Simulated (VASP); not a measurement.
Ge, 2 atoms in the cell. Symmetry: I4_1/amd, No. 141, tetragonal system. Conventional cell: a = 5.149 Å, b = 5.149 Å, c = 2.795 Å, α = 90.00°, β = 90.00°, γ = 90.00°. Within 3.5 Å of Ge (site symmetry -4m2) lie 10 Ge at 2.67 to 3.32 Å. 

- Program: VASP 6.6.1
- Task: single point
- Functional: LDA
- Potentials or basis: VASP PAW LDA potentials, release 64 (Ge_d)
- Cutoff: 520 eV
- k mesh: 11 × 11 × 11
- Occupations: gaussian, width 0.05 eV
- Spin: no spin polarisation
- Dipole correction: no
- Further INCAR settings: ALGO = Normal; EDIFF = 1e-07; NBANDS = 21

Potentials or basis: VASP PAW LDA potentials, release 64 (Ge_d).

The run is started by

```bash
$ cat potpaw_LDA.64/Ge_d/POTCAR > POTCAR
$ mpirun -np 1 vasp_std > vasp.out
```

Hardware: 1 thread of Intel(R) Xeon(R) 6975P-C (Granite Rapids), with other jobs on the host.

Problem. Estimate the wall time of this run.

Solution. Wall time 36 s on 1 thread of Intel(R) Xeon(R) 6975P-C (Granite Rapids) (shared host), peak memory 0.2 GiB. Counts: scf iterations 11, k points 126.
